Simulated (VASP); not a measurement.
# WS2 (P6_3/mmc) in VASP: a series of runs

WS2 is run at these levels: HSE06, PBE+D3(BJ); tasks: single point, relaxation of the atoms.

All numbers are computed with VASP 6.6.1; they aren't measurements. Logs are shortened: lines on timing, memory, paths and dates and some standing lists are left out, and cuts for length are marked.

## Step 1: The cell of the first run

It takes space group P6_3/mmc (No. 194, hexagonal). Conventional cell: a = 3.154 Å, b = 3.154 Å, c = 12.143 Å, α = 90.00°, β = 90.00°, γ = 120.00°. W (site symmetry -6m2) has 6 S at 2.41 Å and 6 W at 3.15 Å within 3.2 Å. Within 3.2 Å of S (site symmetry 3m) lie 3 W at 2.41 Å and 7 S at 3.15 Å.

## Step 2: Single point, HSE06

Input file POSCAR:

```
WS2
1.0
    3.1537892814      0.0000000000      0.0000000000
   -1.5768946407      2.7312616359      0.0000000000
    0.0000000000      0.0000000000     12.1432905072
W S
2 4
Direct
    0.3333333333      0.6666666667      0.2500000000
    0.6666666667      0.3333333333      0.7500000000
    0.3333333333      0.6666666667      0.6203061715
    0.6666666667      0.3333333333      0.1203061715
    0.3333333333      0.6666666667      0.8796938285
    0.6666666667      0.3333333333      0.3796938285
```

Input file INCAR.step1:

```
ALGO = Normal ; EDIFF = 1E-5
ENCUT = 520 ; GGA = PE
ISIF = 2 ; ISMEAR = 0
KPAR = 4 ; LASPH = T
LREAL = F ; LWAVE = T
NBANDS = 35 ; NELM = 60
PREC = Accurate ; SIGMA = 0.02
```

Input file INCAR.step2:

```
ALGO = Normal ; EDIFF = 1E-7
ENCUT = 520 ; GGA = PE
HFSCREEN = 0.2079 ; ISIF = 2
ISMEAR = 0 ; ISTART = 1
KPAR = 4 ; LASPH = T
LCHARG = T ; LHFCALC = T
LREAL = F ; LVHAR = T
LWAVE = F ; NBANDS = 35
NELM = 60 ; PREC = Accurate
PRECFOCK = Fast ; SIGMA = 0.02
```

Input file KPOINTS:

```
k-points
0
Gamma
  6 6 2
```

Potentials or basis: VASP PAW PBE potentials, release 64 (W_sv, S).

On the command line:

```bash
> cat potpaw_PBE.64/W_sv/POTCAR potpaw_PBE.64/S/POTCAR > POTCAR
> cp INCAR.step1 INCAR
> mpirun -np 4 vasp_std > vasp.out
> cp INCAR.step2 INCAR
> mpirun -np 4 vasp_std > vasp.out
```

OUTCAR:

```text
EDIFF = 1E-7
   ENCUT = 520
   GGA = PE
   HFSCREEN = 0.2079
   ISIF = 2
   ISMEAR = 0
   ISTART = 1
   LASPH = T
   LHFCALC = T
   LREAL = F
   NELM = 60
   PREC = Accurate
   PRECFOCK = Fast

 ion  position               nearest neighbor table
   1  0.333  0.667  0.250-   4 2.41   6 2.41   4 2.41   6 2.41   4 2.41   6 2.41
   2  0.667  0.333  0.750-   3 2.41   5 2.41   3 2.41   5 2.41   3 2.41   5 2.41
   3  0.333  0.667  0.620-   2 2.41   2 2.41   2 2.41
   4  0.667  0.333  0.120-   1 2.41   1 2.41   1 2.41
   5  0.333  0.667  0.880-   2 2.41   2 2.41   2 2.41
   6  0.667  0.333  0.380-   1 2.41   1 2.41   1 2.41

  LATTYP: Found a hexagonal cell.
 ALAT       =     3.1537892814
 C/A-ratio  =     3.8503810571

  Lattice vectors:

 A1 = (   3.1537892814,   0.0000000000,   0.0000000000)
 A2 = (  -1.5768946407,   2.7312616359,   0.0000000000)
 A3 = (   0.0000000000,   0.0000000000,  12.1432905072)

Analysis of symmetry for initial positions (statically):
=====================================================================
 Subroutine PRICEL returns:
 Original cell was already a primitive cell.

 Routine SETGRP: Setting up the symmetry group for a
 hexagonal supercell.

 Subroutine GETGRP returns: Found 24 space group operations
 (whereof 12 operations were pure point group operations)
 out of a pool of 24 trial point group operations.

The static configuration has the point symmetry D_3d.
 The point group associated with its full space group is D_6h.

Analysis of symmetry for dynamics (positions and initial velocities):
=====================================================================
 Subroutine PRICEL returns:
 Original cell was already a primitive cell.

 Routine SETGRP: Setting up the symmetry group for a
 hexagonal supercell.

 Subroutine GETGRP returns: Found 24 space group operations
 (whereof 12 operations were pure point group operations)
 out of a pool of 24 trial point group operations.

The dynamic configuration has the point symmetry D_3d.
 The point group associated with its full space group is D_6h.

 Subroutine INISYM returns: Found 24 space group operations
 (whereof 12 operations are pure point group operations),
 and found     1 'primitive' translations

----------------------------------------------------------------------------------------

                                     Primitive cell

  volume of cell :     104.6002

  direct lattice vectors                    reciprocal lattice vectors
     3.153789281  0.000000000  0.000000000     0.317078889  0.183065582  0.000000000
    -1.576894641  2.731261636  0.000000000     0.000000000  0.366131163  0.000000000
     0.000000000  0.000000000 12.143290507     0.000000000  0.000000000  0.082350002

  length of vectors
     3.153789281  3.153789281 12.143290507     0.366131163  0.366131163  0.082350002

  position of ions in fractional coordinates (direct lattice)
     0.333333333  0.666666667  0.250000000
     0.666666667  0.333333333  0.750000000
     0.333333333  0.666666667  0.620306171
     0.666666667  0.333333333  0.120306171
     0.333333333  0.666666667  0.879693829
     0.666666667  0.333333333  0.379693829

  ion indices of the primitive-cell ions
   primitive index   ion index
                 1           1
                 2           2
                 3           3
                 4           4
                 5           5
                 6           6

----------------------------------------------------------------------------------------

 KPOINTS: k-points

Automatic generation of k-mesh.
 Grid dimensions read from file:
 generate k-points for:    6    6    2

 Generating k-lattice:

  Cartesian coordinates                     Fractional coordinates (reciprocal lattice)
     0.052846481  0.030510930  0.000000000     0.166666667 -0.000000000  0.000000000
     0.000000000  0.061021861  0.000000000     0.000000000  0.166666667  0.000000000
     0.000000000  0.000000000  0.041175001     0.000000000  0.000000000  0.500000000

  Length of vectors
     0.061021861  0.061021861  0.041175001

  Shift w.r.t. Gamma in fractional coordinates (k-lattice)
     0.000000000  0.000000000  0.000000000

 Subroutine IBZKPT returns following result:
 ===========================================

 Found     14 irreducible k-points:

 Following reciprocal coordinates:
            Coordinates               Weight
  0.000000  0.000000  0.000000      1.000000
  0.166667  0.000000  0.000000      6.000000
  0.333333  0.000000  0.000000      6.000000
  0.500000  0.000000  0.000000      3.000000
  0.166667  0.166667  0.000000      6.000000
  0.333333  0.166667  0.000000     12.000000
  0.333333  0.333333  0.000000      2.000000
  0.000000  0.000000  0.500000      1.000000
  0.166667  0.000000  0.500000      6.000000
  0.333333  0.000000  0.500000      6.000000
  0.500000  0.000000  0.500000      3.000000
  0.166667  0.166667  0.500000      6.000000
  0.333333  0.166667  0.500000     12.000000
  0.333333  0.333333  0.500000      2.000000
   k-points           NKPTS =     14   k-points in BZ     NKDIM =     72   number of bands    NBANDS=     35
   number of dos      NEDOS =    301   number of ions     NIONS =      6
   total plane-waves  NPLWV =  51840
   dimension x,y,z NGX =    24 NGY =   24 NGZ =   90
   dimension x,y,z NGXF=    48 NGYF=   48 NGZF=  180
   ions per type =               2   4
   NGX,Y,Z   is equivalent  to a cutoff of  12.65, 12.65, 12.32 a.u.
   NGXF,Y,Z  is equivalent  to a cutoff of  25.30, 25.30, 24.64 a.u.
 SYSTEM =  unknown system
   PREC   = accura    normal or accurate (medium, high low for compatibility)
   ISTART =      1    job   : 0-new  1-cont  2-samecut
   ICHARG =      0    charge: 1-file 2-atom 10-const
   ISPIN  =      1    spin polarized calculation?
   LNONCOLLINEAR =      F non collinear calculations
   LSORBIT =      F    spin-orbit coupling
   LASPH  =      T    aspherical Exc in radial PAW
   ENCUT  =  520.0 eV  38.22 Ry    6.18 a.u.   5.86  5.86 22.58*2*pi/ulx,y,z
   NELM   =     60;   NELMIN=  2; NELMDL=  0     # of ELM steps
   EDIFF  = 0.1E-06   stopping-criterion for ELM
   LREAL  =      F    real-space projection
   EDIFFG = 0.1E-05   stopping-criterion for IOM
   NSW    =      0    number of steps for IOM
   IBRION =     -1    ionic relax: 0-MD 1-quasi-New 2-CG
   NFREE  =      0    steps in history (QN), initial steepest desc. (CG)
   ISIF   =      2    stress and relaxation
   ISYM   =      3    0-nonsym 1-usesym 2-fastsym
   POTIM  = 0.5000    time-step for ionic-motion
   TEBEG  =    0.0;   TEEND  =   0.0 temperature during run
   PSTRESS=    0.0 pullay stress
   NELECT =      52.0000    total number of electrons
   NUPDOWN=      -1.0000    fix difference up-down
   EMIN   =  10.00;   EMAX   =-10.00  energy-range for DOS
   EFERMI =   0.00;   METHOD = LEGACY
   ISMEAR =     0;   SIGMA  =   0.02  broadening in eV -4-tet -1-fermi 0-gaus
   EFERMI_NEDOS =   21; number of points for ismear=-14 and -15
   IALGO  =     38    algorithm
   IMIX   =      1    mixing-type and parameters
     AMIX     =   0.40;   BMIX     =  1.00
     AMIX_MAG =   1.60;   BMIX_MAG =  1.00
  volume/ion in A,a.u.               =      17.43       117.65
  Fermi-wavevector in a.u.,A,eV,Ry     =   1.296876  2.450740 22.883471  1.681888
  Thomas-Fermi vector in A             =   2.428304
   LORBIT       =      0    0 simple, 1 ext, 2 COOP (PROOUT), +10 PAW based schemes
   GGA     = PE    functional components
   LHFCALC =     T    Hartree Fock is set to
   PRECFOCK=fast      Normal, Fast or Accurate (Low or Medium for compatibility)
   ENCUT4O =  -1.0   cutoff for four orbital integrals eV
   NKREDX  =     1    reduce k-point grid by
   NKREDY  =     1    reduce k-point grid by
   NKREDZ  =     1    reduce k-point grid by
   AEXX    =    0.2500 exact exchange contribution
   HFSCREEN=    0.2079 screening length (either q_TF or 0.3 A-1)
   HFSCREENC=   0.2079 screening length for correlation (either q_TF or 0.3 A-1)
   ENCUTFOCK=  -1.0 apply spherical cutoff to Coloumb kernel
   IVDW    =     0    specifies the selected vdW correction
   LEPSILON=     F    determine dielectric tensor
   LRPA    =     F    only Hartree local field effects (RPA)
 non-spin polarized calculation
 Gauss-broadening in eV      SIGMA  =   0.02
  energy-cutoff  :      520.00
  volume of cell :      104.60
 maximum number of plane-waves:      2838
 NGX is ok and might be reduce to    24
  NGX = 14; NGY = 14; NGZ = 54

 number of electron      51.9999999 magnetization

 Free energy of the ion-electron system (eV)
  ---------------------------------------------------
  ext. energy  EPLUGINS =         0.00000000
  ---------------------------------------------------
  free energy    TOTEN  =       -56.10893501 eV

  energy without entropy =      -56.10893501  energy(sigma->0) =      -56.10893501

 E-fermi :   7.5532     XC(G=0):  -9.1238

 val. band max:        7.3782304921   @ k =   0.0000   0.0000   0.0000
 cond. band min:       8.8001500596   @ k =   0.1667   0.1667   0.0000
 fundamental gap:      1.4219195675
 Fermi energy:         7.5532235368

 k-point     1 :       0.0000    0.0000    0.0000
  band No.  band energies     occupation
      1     -71.3234      2.00000
      2     -71.3234      2.00000
      3     -34.1265      2.00000
      4     -34.1263      2.00000
      5     -33.8994      2.00000
      6     -33.8994      2.00000
[... 27 lines left out ...]
     34      10.5683      0.00000
     35      12.9799      0.00000

 k-point     2 :       0.1667    0.0000    0.0000
  band No.  band energies     occupation
      1     -71.3173      2.00000
      2     -71.3172      2.00000
      3     -34.1059      2.00000
      4     -34.1056      2.00000
      5     -34.0146      2.00000
      6     -34.0146      2.00000
[... 27 lines left out ...]
     34      11.2173      0.00000
     35      14.7415      0.00000
[... 416 lines left out ...]
     34      12.5046      0.00000
     35      14.1669      0.00000

 k-point    14 :       0.3333    0.3333    0.5000
  band No.  band energies     occupation
      1     -71.2957      2.00000
      2     -71.2957      2.00000
      3     -34.2248      2.00000
      4     -34.2248      2.00000
      5     -34.2003      2.00000
      6     -34.2003      2.00000
[... 27 lines left out ...]
     34      13.1241      0.00000
     35      14.9166      0.00000

------------------------ aborting loop because EDIFF is reached ----------------------------------------

  FORCE on cell =-STRESS in cart. coord.  units (eV):
  Direction    XX          YY          ZZ          XY          YZ          ZX
  --------------------------------------------------------------------------------------
  -------------------------------------------------------------------------------------
  Total       -0.5224156     -0.5224156     -0.8168175      0.0000000      0.0000000      0.0000000
  in kB       -8.0019222     -8.0019222    -12.5113233      0.0000000      0.0000000      0.0000000
  external PRESSURE =      -9.5050559 kB  Pullay stress =       0.0000000 kB

 VOLUME and BASIS-vectors are now :
 -----------------------------------------------------------------------------
  energy-cutoff  :      520.00
  volume of cell :      104.60
      direct lattice vectors                 reciprocal lattice vectors
     3.153789281  0.000000000  0.000000000     0.317078889  0.183065582  0.000000000
    -1.576894641  2.731261636  0.000000000     0.000000000  0.366131163  0.000000000
     0.000000000  0.000000000 12.143290507     0.000000000  0.000000000  0.082350002

 POSITION                                       TOTAL-FORCE (eV/Angst)
 -----------------------------------------------------------------------------------
     -0.00000      1.82084      3.03582        -0.000000      0.000000      0.000000
      1.57689      0.91042      9.10747         0.000000     -0.000000      0.000000
     -0.00000      1.82084      7.53256        -0.000000     -0.000000      0.567563
      1.57689      0.91042      1.46091         0.000000      0.000000      0.567563
     -0.00000      1.82084     10.68238         0.000000     -0.000000     -0.567563
      1.57689      0.91042      4.61073         0.000000      0.000000     -0.567563
 -----------------------------------------------------------------------------------
    total drift:                                0.000000     -0.000000      0.000000

  FREE ENERGIE OF THE ION-ELECTRON SYSTEM (eV)
  ---------------------------------------------------
  free  energy   TOTEN  =       -56.1089350055 eV

  energy  without entropy=      -56.1089350055  energy(sigma->0) =      -56.10893501
```

Wall time 34 min (4 MPI ranks of Intel Xeon Platinum 8175M at 2.50GHz (Skylake/Cascade Lake), shared host); peak memory 0.36 GiB.

Results:

```
Free energy            : -56.1089 eV
Pressure               : -1.0 GPa
Largest force          : 0.568 eV/Å
Band gap on the k mesh : 1.42 eV (least direct gap 2.32 eV)
```

Forces in eV/Å, atoms in the order of the input:
```
W    0.000  0.000  0.000
W    0.000  0.000  0.000
S    0.000  0.000  0.568
S    0.000  0.000  0.568
S    0.000  0.000 -0.568
S    0.000  0.000 -0.568
```

Caveat: the PAW data sets were made with another functional, which shifts forces and pressure a little; spin-orbit coupling is left out, which moves the levels of the heavy elements; this functional lacks dispersion, which binds layers or chains, so the pressure and a relaxed spacing across them are unreliable. A k mesh can miss the band edges.

## Step 3: Relaxation of the atoms, PBE+D3(BJ)

This run uses another cell than the first one, of 18.24 Å³/atom.

Input file INCAR:

```
ALGO     = Normal         # electronic algorithm
EDIFF    = 1E-6           # SCF threshold, eV
EDIFFG   = -0.01          # ionic threshold
ENCUT    = 520            # plane-wave cutoff, eV
GGA      = PE             # functional
IBRION   = 2              # ionic algorithm
ISIF     = 2              # what is computed and relaxed
ISMEAR   = 0              # smearing method
IVDW     = 12             # dispersion correction
KPAR     = 2            
LASPH    = T              # aspherical terms in the spheres
LCHARG   = F              # write CHGCAR
LREAL    = F              # projectors in reciprocal space
LWAVE    = F              # write WAVECAR
NELM     = 100            # most SCF steps
NSW      = 60             # ionic steps
PREC     = Accurate       # precision mode
SIGMA    = 0.02           # smearing width, eV
```

Input file KPOINTS:

```
k-points
0
Gamma
  12 12 4
```

Input file POSCAR:

```
WS2
1.0
    3.1800000000      0.0000000000      0.0000000000
   -1.5900000000      2.7539607840      0.0000000000
    0.0000000000      0.0000000000     12.5000000000
W S
2 4
Direct
    0.3333333333      0.6666666667      0.2500000000
    0.6666666667      0.3333333333      0.7500000000
    0.3333333333      0.6666666667      0.6250000000
    0.6666666667      0.3333333333      0.1250000000
    0.3333333333      0.6666666667      0.8750000000
    0.6666666667      0.3333333333      0.3750000000
```

Potentials or basis: VASP PAW PBE potentials, release 64 (W_sv, S).

On the command line:

```bash
> cat potpaw_PBE.64/W_sv/POTCAR potpaw_PBE.64/S/POTCAR > POTCAR
> mpirun -np 2 vasp_std > vasp.out
```

Wall time 2.1 min (2 MPI ranks of Intel Xeon Platinum 8488C (Sapphire Rapids), shared host); peak memory 0.32 GiB.

The run converged. Its results:

- Free energy: -49.7693 eV
- Energy gained by relaxing: 0.3 meV/atom
- Ionic steps: 2
- Pressure after relaxing: -2.2 GPa
- Band gap on the k mesh: 1.06 eV (least direct gap 1.76 eV)
- Dispersion energy per atom: -0.414 eV

Forces on the atoms (eV/Å):
```
W    0.000  0.000  0.000
W    0.000  0.000  0.000
S    0.000  0.000 -0.003
S    0.000  0.000 -0.003
S    0.000  0.000  0.003
S    0.000  0.000  0.003
```

Stress tensor (GPa, compression positive):
```
-2.59  0.00  0.00
 0.00 -2.59  0.00
 0.00  0.00 -1.55
```

The path:
| step | energy change (eV) | largest force (eV/Å) | pressure (GPa) |
| --- | --- | --- | --- |
| 1 | 0.0000 | 0.1388 | -1.57 |
| 2 | -0.0019 | 0.0026 | -2.24 |

Final structure:
```
W S
1.0
     3.18000    0.00000    0.00000
    -1.59000    2.75396    0.00000
     0.00000    0.00000   12.50000
W S
2 4
Direct
  0.33333 0.66667 0.25000
  0.66667 0.33333 0.75000
  0.33333 0.66667 0.62446
  0.66667 0.33333 0.12446
  0.33333 0.66667 0.87554
  0.66667 0.33333 0.37554
```

Levels at points of the mesh, in eV from the valence-band top:
| k point | band 24 | band 25 | band 26 | band 27 | band 28 | band 29 |
| --- | --- | --- | --- | --- | --- | --- |
| (0.00, 0.00, 0.00) | -1.56 | -1.09 | 0.00 | 2.27 | 2.27 | 2.28 |
| (0.50, 0.00, 0.00) | -1.80 | -1.64 | -1.48 | 2.24 | 2.28 | 2.58 |
| (0.00, 0.00, 0.50) | -2.22 | -0.30 | -0.30 | 2.27 | 2.27 | 2.27 |
| (0.50, 0.00, 0.50) | -1.89 | -1.55 | -1.55 | 2.26 | 2.26 | 2.72 |

Caveat: spin-orbit coupling is left out, which moves the levels of the heavy elements. A k mesh can miss the band edges.
